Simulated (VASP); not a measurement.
A run of VASP 6.6.1:

File INCAR:

```
SYSTEM = MgO
PREC = Accurate
ENCUT = 840
EDIFF = 1E-6
ISMEAR = 0
SIGMA = 0.01
LREAL = .False.
LASPH = .True.
NELM = 120
ALGO = Normal
ISIF = 2
LWAVE = .False.
LCHARG = .False.
GGA = PE
NBANDS = 15
GGA_COMPAT = .False.
```

The input KPOINTS:

```
Automatic mesh
0
Gamma
  10 10 10
  0 0 0
```

Contents of POSCAR:

```
MgO
1.0
    0.0000000000      2.1050000000      2.1050000000
    2.1050000000      0.0000000000      2.1050000000
    2.1050000000      2.1050000000      0.0000000000
Mg O
1 1
Direct
    0.0000000000      0.0000000000      0.0000000000
    0.5000000000      0.5000000000      0.5000000000
```

Potentials or basis: VASP PAW PBE potentials, release 64 (Mg_sv, O).

Command:

```sh
$ cat potpaw_PBE.64/Mg_sv/POTCAR potpaw_PBE.64/O/POTCAR > POTCAR
$ mpirun -np 1 vasp_std > vasp.out
```

Hardware: 1 thread of AMD EPYC 7R13 Processor (Zen 3), with other jobs on the host.

**Question.** Estimate the wall time of this run.

**Answer.** Wall time 17 s on 1 thread of AMD EPYC 7R13 Processor (Zen 3), on a shared host, peak memory 0.14 GiB. Counts: scf iterations 12, k points 47.
